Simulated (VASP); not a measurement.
# SnBr3 (P4/mmm) in VASP: notebook

The runs below take SnBr3 through single point, relaxation of cell and atoms, with PBE.

Everything below comes from runs of VASP 6.6.1. Logs are shortened: lines on timing, memory, paths and dates and some standing lists are left out, and cuts for length are marked.

## Step 1: The cell of the first run

Symmetry: P4/mmm, No. 123, tetragonal system. Conventional cell: a = 3.462 Å, b = 3.462 Å, c = 10.980 Å, α = 90.00°, β = 90.00°, γ = 90.00°. Within 3.7 Å of Sn (site symmetry 4/mmm) lie 2 Br at 2.77 Å and 4 Sn at 3.46 Å. Within 3.6 Å of Br (site symmetry 4mm) lie 5 Br at 2.72 to 3.46 Å and 1 Sn at 2.77 Å. Within 3.6 Å of Br (site symmetry 4/mmm) lie 6 Br at 2.72 to 3.46 Å.

The cell was generated, and may not be a known phase.

## Step 2: Single point, PBE

INCAR

```
PREC = Accurate
ENCUT = 500
EDIFF = 1E-6
ISMEAR = 0
SIGMA = 0.2
LREAL = False
LASPH = True
NELM = 120
ALGO = Normal
ISIF = 2
LWAVE = False
LCHARG = False
GGA = PE
NBANDS = 26
GGA_COMPAT = False
```

KPOINTS

```
regular mesh
0
Gamma
  5 5 2
```

POSCAR

```
SnBr3
1.0
    3.4621376451      0.0000000000      0.0000000000
    0.0000000000      3.4621376451      0.0000000000
    0.0000000000      0.0000000000     10.9800893944
Sn Br
1 3
Direct
    0.0000000000      0.0000000000      0.5000000000
    0.0000000000      0.0000000000      0.7524800954
    0.0000000000      0.0000000000      0.2475199046
    0.0000000000      0.0000000000      0.0000000000
```

Potentials or basis: VASP PAW PBE potentials, release 64 (Sn_d, Br).

The run is started by

```console
cat potpaw_PBE.64/Sn_d/POTCAR potpaw_PBE.64/Br/POTCAR > POTCAR
mpirun -np 1 vasp_std > vasp.out
```

OUTCAR:

```text
PREC = Accurate
   ENCUT = 500
   EDIFF = 1E-6
   ISMEAR = 0
   LREAL = False
   LASPH = True
   NELM = 120
   ISIF = 2
   GGA = PE

 ion  position               nearest neighbor table
   1  0.000  0.000  0.500-   2 2.77   3 2.77
   2  0.000  0.000  0.752-   4 2.72   1 2.77
   3  0.000  0.000  0.248-   4 2.72   1 2.77
   4  0.000  0.000  0.000-   2 2.72   3 2.72

  LATTYP: Found a simple tetragonal cell.
 ALAT       =     3.4621376451
 C/A-ratio  =     3.1714768504

  Lattice vectors:

 A1 = (   3.4621376451,   0.0000000000,   0.0000000000)
 A2 = (   0.0000000000,   3.4621376451,   0.0000000000)
 A3 = (   0.0000000000,   0.0000000000,  10.9800893944)

Analysis of symmetry for initial positions (statically):
=====================================================================
 Subroutine PRICEL returns:
 Original cell was already a primitive cell.

 Routine SETGRP: Setting up the symmetry group for a
 simple tetragonal supercell.

 Subroutine GETGRP returns: Found 16 space group operations
 (whereof 16 operations were pure point group operations)
 out of a pool of 16 trial point group operations.

The static configuration has the point symmetry D_4h.

Analysis of symmetry for dynamics (positions and initial velocities):
=====================================================================
 Subroutine PRICEL returns:
 Original cell was already a primitive cell.

 Routine SETGRP: Setting up the symmetry group for a
 simple tetragonal supercell.

 Subroutine GETGRP returns: Found 16 space group operations
 (whereof 16 operations were pure point group operations)
 out of a pool of 16 trial point group operations.

The dynamic configuration has the point symmetry D_4h.

 Subroutine INISYM returns: Found 16 space group operations
 (whereof 16 operations are pure point group operations),
 and found     1 'primitive' translations

----------------------------------------------------------------------------------------

                                     Primitive cell

  volume of cell :     131.6117

  direct lattice vectors                    reciprocal lattice vectors
     3.462137645  0.000000000  0.000000000     0.288838892  0.000000000  0.000000000
     0.000000000  3.462137645  0.000000000     0.000000000  0.288838892  0.000000000
     0.000000000  0.000000000 10.980089394     0.000000000  0.000000000  0.091073940

  length of vectors
     3.462137645  3.462137645 10.980089394     0.288838892  0.288838892  0.091073940

  position of ions in fractional coordinates (direct lattice)
     0.000000000  0.000000000  0.500000000
     0.000000000  0.000000000  0.752480095
     0.000000000  0.000000000  0.247519905
     0.000000000  0.000000000  0.000000000

  ion indices of the primitive-cell ions
   primitive index   ion index
                 1           1
                 2           2
                 3           3
                 4           4

----------------------------------------------------------------------------------------

 KPOINTS: regular mesh

Automatic generation of k-mesh.
 Grid dimensions read from file:
 generate k-points for:    5    5    2

 Generating k-lattice:

  Cartesian coordinates                     Fractional coordinates (reciprocal lattice)
     0.057767778  0.000000000  0.000000000     0.200000000  0.000000000  0.000000000
     0.000000000  0.057767778  0.000000000     0.000000000  0.200000000  0.000000000
     0.000000000  0.000000000  0.045536970     0.000000000  0.000000000  0.500000000

  Length of vectors
     0.057767778  0.057767778  0.045536970

  Shift w.r.t. Gamma in fractional coordinates (k-lattice)
     0.000000000  0.000000000  0.000000000

 Subroutine IBZKPT returns following result:
 ===========================================

 Found     12 irreducible k-points:

 Following reciprocal coordinates:
            Coordinates               Weight
  0.000000  0.000000  0.000000      1.000000
  0.200000  0.000000  0.000000      4.000000
  0.400000  0.000000  0.000000      4.000000
  0.200000  0.200000  0.000000      4.000000
  0.400000  0.200000  0.000000      8.000000
  0.400000  0.400000  0.000000      4.000000
  0.000000  0.000000  0.500000      1.000000
  0.200000  0.000000  0.500000      4.000000
  0.400000  0.000000  0.500000      4.000000
  0.200000  0.200000  0.500000      4.000000
  0.400000  0.200000  0.500000      8.000000
  0.400000  0.400000  0.500000      4.000000
   k-points           NKPTS =     12   k-points in BZ     NKDIM =     12   number of bands    NBANDS=     26
   number of dos      NEDOS =    301   number of ions     NIONS =      4
   total plane-waves  NPLWV =  62720
   dimension x,y,z NGX =    28 NGY =   28 NGZ =   80
   dimension x,y,z NGXF=    56 NGYF=   56 NGZF=  160
   ions per type =               1   3
   NGX,Y,Z   is equivalent  to a cutoff of  13.45, 13.45, 12.11 a.u.
   NGXF,Y,Z  is equivalent  to a cutoff of  26.89, 26.89, 24.23 a.u.
 SYSTEM =  unknown system
[... 88 lines left out ...]

 k-point     3 :       0.4000    0.0000    0.0000
  band No.  band energies     occupation
      1     -19.7780      2.00000
      2     -19.7259      2.00000
      3     -19.7061      2.00000
      4     -19.6930      2.00000
      5     -19.6733      2.00000
      6     -13.3587      2.00000
[... 18 lines left out ...]
     25      10.7326      0.00000
     26      10.9006      0.00000

 k-point     4 :       0.2000    0.2000    0.0000
  band No.  band energies     occupation
      1     -19.7653      2.00000
      2     -19.7293      2.00000
      3     -19.7203      2.00000
      4     -19.6866      2.00000
      5     -19.6860      2.00000
      6     -13.4547      2.00000
[... 18 lines left out ...]
     25      10.4295      0.00000
     26      11.3669      0.00000

 k-point     5 :       0.4000    0.2000    0.0000
  band No.  band energies     occupation
      1     -19.7415      2.00000
      2     -19.7383      2.00000
      3     -19.7049      2.00000
      4     -19.6909      2.00000
      5     -19.6846      2.00000
      6     -13.2406      2.00000
[... 18 lines left out ...]
     25      10.2725      0.00000
     26      10.8724      0.00000

 k-point     6 :       0.4000    0.4000    0.0000
  band No.  band energies     occupation
      1     -19.7585      2.00000
      2     -19.7030      2.00000
      3     -19.7028      2.00000
      4     -19.6966      2.00000
      5     -19.6729      2.00000
      6     -13.0359      2.00000
[... 18 lines left out ...]
     25       8.7471      0.00000
     26       8.7969      0.00000

 k-point     7 :       0.0000    0.0000    0.5000
  band No.  band energies     occupation
      1     -19.8205      2.00000
      2     -19.7503      2.00000
      3     -19.6990      2.00000
      4     -19.6757      2.00000
      5     -19.6757      2.00000
      6     -13.7009      2.00000
[... 18 lines left out ...]
     25       9.7702      0.00000
     26       9.9943      0.00000

 k-point     8 :       0.2000    0.0000    0.5000
  band No.  band energies     occupation
      1     -19.7973      2.00000
      2     -19.7355      2.00000
      3     -19.7093      2.00000
      4     -19.6874      2.00000
      5     -19.6748      2.00000
      6     -13.5768      2.00000
[... 18 lines left out ...]
     25      10.3619      0.00000
     26      11.0535      0.00000

 k-point     9 :       0.4000    0.0000    0.5000
  band No.  band energies     occupation
      1     -19.7780      2.00000
      2     -19.7259      2.00000
      3     -19.7061      2.00000
      4     -19.6930      2.00000
      5     -19.6733      2.00000
      6     -13.3607      2.00000
[... 18 lines left out ...]
     25      10.1707      0.00000
     26      11.8793      0.00000

 k-point    10 :       0.2000    0.2000    0.5000
  band No.  band energies     occupation
      1     -19.7653      2.00000
      2     -19.7293      2.00000
      3     -19.7203      2.00000
      4     -19.6866      2.00000
      5     -19.6861      2.00000
      6     -13.4551      2.00000
[... 18 lines left out ...]
     25      10.9115      0.00000
     26      11.1238      0.00000

 k-point    11 :       0.4000    0.2000    0.5000
  band No.  band energies     occupation
      1     -19.7415      2.00000
      2     -19.7383      2.00000
      3     -19.7049      2.00000
      4     -19.6909      2.00000
      5     -19.6846      2.00000
      6     -13.2438      2.00000
[... 18 lines left out ...]
     25       9.8074      0.00000
     26      11.2549      0.00000

 k-point    12 :       0.4000    0.4000    0.5000
  band No.  band energies     occupation
      1     -19.7584      2.00000
      2     -19.7030      2.00000
      3     -19.7028      2.00000
      4     -19.6966      2.00000
      5     -19.6729      2.00000
      6     -13.0411      2.00000
[... 18 lines left out ...]
     25       9.4403      0.00000
     26       9.5159      0.00000

------------------------ aborting loop because EDIFF is reached ----------------------------------------

  FORCE on cell =-STRESS in cart. coord.  units (eV):
  Direction    XX          YY          ZZ          XY          YZ          ZX
  --------------------------------------------------------------------------------------
  -------------------------------------------------------------------------------------
  Total       -0.0037422     -0.0037422      0.0885077      0.0000000      0.0000000      0.0000000
  in kB       -0.0455553     -0.0455553      1.0774493      0.0000000      0.0000000      0.0000000
  external PRESSURE =       0.3287796 kB  Pullay stress =       0.0000000 kB

 VOLUME and BASIS-vectors are now :
 -----------------------------------------------------------------------------
  energy-cutoff  :      500.00
  volume of cell :      131.61
      direct lattice vectors                 reciprocal lattice vectors
     3.462137645  0.000000000  0.000000000     0.288838892  0.000000000  0.000000000
     0.000000000  3.462137645  0.000000000     0.000000000  0.288838892  0.000000000
     0.000000000  0.000000000 10.980089394     0.000000000  0.000000000  0.091073940

 POSITION                                       TOTAL-FORCE (eV/Angst)
 -----------------------------------------------------------------------------------
      0.00000      0.00000      5.49004         0.000000      0.000000     -0.000000
      0.00000      0.00000      8.26230        -0.000000      0.000000     -0.024701
      0.00000      0.00000      2.71779         0.000000     -0.000000      0.024701
      0.00000      0.00000      0.00000         0.000000      0.000000     -0.000000
 -----------------------------------------------------------------------------------
    total drift:                               -0.000000     -0.000000      0.000000

  FREE ENERGIE OF THE ION-ELECTRON SYSTEM (eV)
  ---------------------------------------------------
  free  energy   TOTEN  =        -8.6458878237 eV

  energy  without entropy=       -8.5963059128  energy(sigma->0) =       -8.62109687
```

Wall time 54 s (1 thread of Intel Xeon 8481C, shared host); peak memory 0.24 GiB.

Results:

| Item | Value |
| --- | --- |
| Free energy | -8.6459 eV |
| Pressure | 0.0 GPa |
| Largest force | 0.025 eV/Å |
| Band gap on the k mesh | zero (an odd number of electrons rules out a gap without spin polarisation) |

Forces on the atoms (eV/Å):
```
Sn   0.000  0.000  0.000
Br   0.000  0.000 -0.025
Br   0.000  0.000  0.025
Br   0.000  0.000  0.000
```

Levels at points of the mesh, in eV from the Fermi level:
```tsv
k point	band 15	band 16	band 17	band 18	band 19	band 20
(0.00, 0.00, 0.00)	-0.46	-0.46	0.07	0.07	4.24	4.93
(0.00, 0.00, 0.50)	-0.53	0.12	0.12	1.07	3.21	4.91
```

Caveat: the k points lie up to 0.36 Å⁻¹ apart, too coarse for converged energies and pressures of a metal; spin-orbit coupling is left out, which moves the levels of the heavy elements; an odd number of electrons without spin polarisation forces a metal; a magnetic or distorted state may lie lower.

## Step 3: Relaxation of cell and atoms, PBE

This run uses another cell than the first one, of 32.23 Å³/atom.

INCAR

```
SYSTEM = SnBr3
PREC     = Accurate       ! precision mode
ENCUT    = 500            ! plane-wave cutoff, eV
EDIFF    = 1E-7           ! SCF threshold, eV
ISMEAR   = 0              ! smearing method
SIGMA    = 0.2            ! smearing width, eV
LREAL    = .FALSE.        ! projectors in reciprocal space
LASPH    = .TRUE.         ! aspherical terms in the spheres
NELM     = 120            ! most SCF steps
ALGO     = Normal         ! electronic algorithm
ISIF     = 3              ! what is computed and relaxed
LWAVE    = .FALSE.        ! write WAVECAR
LCHARG   = .FALSE.        ! write CHGCAR
GGA      = PE             ! functional
IBRION   = 2              ! ionic algorithm
NSW      = 36             ! ionic steps
EDIFFG   = -0.08          ! ionic threshold
GGA_COMPAT= .FALSE.      
NELMIN   = 4
```

KPOINTS

```
regular mesh
0
G
  5 5 3
  0 0 0
```

POSCAR

```
SnBr3
1.0
    4.0565440200      0.0000000000      0.0000000000
    0.0000000000      4.0565440200      0.0000000000
    0.0000000000      0.0000000000      7.8337842500
Sn Br
1 3
Direct
    0.0000000000      0.0000000000      0.0000000000
    0.5000000000      0.5000000000      0.2365449100
    0.5000000000      0.5000000000      0.7634550900
    0.0000000000      0.0000000000      0.5000000000
```

Potentials or basis: VASP PAW PBE potentials, release 64 (Sn_d, Br).

The run is started by

```console
cat potpaw_PBE.64/Sn_d/POTCAR potpaw_PBE.64/Br/POTCAR > POTCAR
mpirun -np 1 vasp_std > vasp.out
```

Run time: 10 min. Hardware: 1 thread of Intel Xeon 8481C, shared host; peak memory 0.24 GiB.

Results (log left out):

```
Free energy                           : -9.8385 eV
Relaxed volume                        : 32.45 Å³/atom
Relaxed cell                          : a = 3.646 Å, b = 3.646 Å, c = 9.762 Å, α = 90.00°, β = 90.00°, γ = 90.00°
Space group after relaxing (to 0.1 Å) : P4/mmm (No. 123)
Energy gained by relaxing             : 138.5 meV/atom
Ionic steps                           : 20
Pressure after relaxing               : -0.2 GPa
Largest force after relaxing          : 0.043 eV/Å
Band gap on the k mesh                : zero (an odd number of electrons rules out a gap without spin polarisation)
```

Forces in eV/Å, atoms in the order of the input:
```
Sn   0.000  0.000  0.000
Br   0.000  0.000 -0.043
Br   0.000  0.000  0.043
Br   0.000  0.000  0.000
```

Stress tensor (GPa, compression positive):
```
-0.34  0.00  0.00
 0.00 -0.34  0.00
 0.00  0.00  0.22
```

The path:
| step | energy change (eV) | largest force (eV/Å) | pressure (GPa) | volume (Å³) |
| --- | --- | --- | --- | --- |
| 1 | 0.0000 | 0.8793 | -3.41 | 128.91 |
| 2 | -0.2502 | 0.5855 | -1.18 | 116.55 |
| 3 | -0.2839 | 0.3830 | 0.43 | 111.01 |
| 4 | -0.3009 | 0.2920 | 0.36 | 111.81 |
| 5 | -0.3272 | 0.0199 | 0.27 | 114.22 |
| 6 | -0.3281 | 0.0398 | 0.26 | 114.75 |
| 7 | -0.3386 | 0.0189 | -0.16 | 116.68 |
| 8 | -0.3515 | 0.1658 | -1.03 | 121.33 |
| 9 | -0.3553 | 0.1729 | -1.03 | 121.51 |
| 10 | -0.3671 | 0.1950 | -1.06 | 122.02 |
| 11 | -0.3922 | 0.2405 | -1.11 | 122.96 |
| 12 | -0.4402 | 0.3377 | -1.13 | 124.57 |
| 13 | -0.4910 | 0.5141 | -0.95 | 126.69 |
| 14 | -0.4875 | 0.4706 | -1.02 | 126.31 |
| 15 | -0.5183 | 0.3323 | -0.19 | 123.94 |
| 16 | -0.5241 | 0.2359 | 0.39 | 122.52 |
| 17 | -0.5341 | 0.1741 | 0.39 | 123.41 |
| 18 | -0.5489 | 0.0225 | 0.40 | 126.12 |
| 19 | -0.5491 | 0.0511 | 0.41 | 126.50 |
| 20 | -0.5542 | 0.0434 | -0.15 | 129.80 |

Final structure:
```yaml
crystal:
  lattice:
    - [3.64633, 0.00000, 0.00000]
    - [0.00000, 3.64633, 0.00000]
    - [0.00000, 0.00000, 9.76230]
  atoms:
    - { symbol: Sn, position: [0.00000, 0.00000, 0.00000] }
    - { symbol: Br, position: [0.50000, 0.50000, 0.18137] }
    - { symbol: Br, position: [0.50000, 0.50000, 0.81863] }
    - { symbol: Br, position: [0.00000, 0.00000, 0.50000] }
```

Levels at points of the mesh, in eV from the Fermi level:
| k point | band 13 | band 14 | band 15 | band 16 | band 17 | band 18 | band 19 | band 20 | band 21 |
| --- | --- | --- | --- | --- | --- | --- | --- | --- | --- |
| (0.00, 0.00, 0.00) | -1.01 | -0.90 | -0.90 | -0.57 | 0.23 | 0.23 | 2.47 | 5.21 | 5.21 |

Caveat: a cell axis changed by over 15 % at a fixed basis, so the end point is rough; spin-orbit coupling is left out, which moves the levels of the heavy elements; this functional lacks dispersion, which binds layers or chains, so the pressure and a relaxed spacing across them are unreliable; an odd number of electrons without spin polarisation forces a metal; a magnetic or distorted state may lie lower; the relaxation stopped at a loose force limit of 0.08 eV/Å, so its end isn't a converged minimum.

## Step 4: Single point, PBE

This run uses another cell than the first one, of 31.00 Å³/atom.

INCAR

```
ALGO     = Normal         # electronic algorithm
EDIFF    = 1E-6           # SCF threshold, eV
ENCUT    = 500            # plane-wave cutoff, eV
GGA      = PE             # functional
GGA_COMPAT= F            
ISIF     = 2              # what is computed and relaxed
ISMEAR   = 0              # smearing method
LASPH    = T              # aspherical terms in the spheres
LCHARG   = F              # write CHGCAR
LREAL    = F              # projectors in reciprocal space
LWAVE    = F              # write WAVECAR
NBANDS   = 26             # bands
NELM     = 120            # most SCF steps
PREC     = Accurate       # precision mode
SIGMA    = 0.2            # smearing width, eV
```

KPOINTS

```
k-points
0
Gamma
  3 3 5
```

POSCAR

```
SnBr3
1.0
    5.8109915243      0.0000000000      0.0000000000
    0.0000000000      5.8109915243      0.0000000000
    0.0000000000      0.0000000000      3.6716845568
Sn Br
1 3
Direct
    0.0000000000      0.0000000000      0.0000000000
    0.0000000000      0.5000000000      0.5000000000
    0.5000000000      0.0000000000      0.5000000000
    0.5000000000      0.5000000000      0.5000000000
```

The run is started by

```console
cat potpaw_PBE.64/Sn_d/POTCAR potpaw_PBE.64/Br/POTCAR > POTCAR
mpirun -np 1 vasp_std > vasp.out
```

Run time: 29 s. Hardware: 1 thread of Intel Xeon 8481C, shared host; peak memory 0.21 GiB.

It converged, with:

```yaml
Free_energy: -9.1073 eV
Pressure: -0.3 GPa
Band_gap_on_the_k_mesh: zero (an odd number of electrons rules out a gap without spin polarisation)
```

Stress tensor (GPa, compression positive):
```
-0.35  0.00  0.00
 0.00 -0.35  0.00
 0.00  0.00 -0.17
```

Levels at points of the mesh, in eV from the Fermi level:
| k point | band 15 | band 16 | band 17 | band 18 | band 19 | band 20 |
| --- | --- | --- | --- | --- | --- | --- |
| (0.00, 0.00, 0.00) | -1.40 | -0.12 | 1.26 | 1.26 | 2.80 | 2.80 |

Caveat: the k points lie up to 0.36 Å⁻¹ apart, too coarse for converged energies and pressures of a metal; spin-orbit coupling is left out, which moves the levels of the heavy elements; an odd number of electrons without spin polarisation forces a metal; a magnetic or distorted state may lie lower.

## Step 5: Summary

| task | cell | k mesh | gap on the mesh (eV) | pressure (GPa) | largest force (eV/Å) |
| --- | --- | --- | --- | --- | --- |
| single point | a = 3.462, b = 3.462, c = 10.980 Å, 4 atoms, atomic positions A | 5 × 5 × 2 | none | 0.0 | 0.02 |
| relaxation of cell and atoms | relaxed from a = 4.057, b = 4.057, c = 7.834 Å, 4 atoms, atomic positions B | 5 × 5 × 3 | none | -0.2 | 0.04 |
| single point | a = 5.811, b = 5.811, c = 3.672 Å, 4 atoms, atomic positions C | 3 × 3 × 5 | none | -0.3 | - |

Alike in all rows: level PBE; potentials or basis VASP PAW PBE potentials, release 64 (Sn_d, Br); no spin polarisation; cutoff (eV) 500; smearing gaussian 0.2 eV.

Caveats: some runs use coarse meshes; spin-orbit coupling is left out, which moves the levels of the heavy elements; an odd number of electrons without spin polarisation forces a metal; a magnetic or distorted state may lie lower; a cell axis changed by over 15 % at a fixed basis, so the end point is rough (at least some runs); this functional lacks dispersion, which binds layers or chains, so the pressure and a relaxed spacing across them are unreliable (at least some runs); the relaxation stopped at a loose force limit of 0.08 eV/Å, so its end isn't a converged minimum (at least some runs).

Total energies depend on the potentials used, so only differences within one code and one set of settings carry meaning.
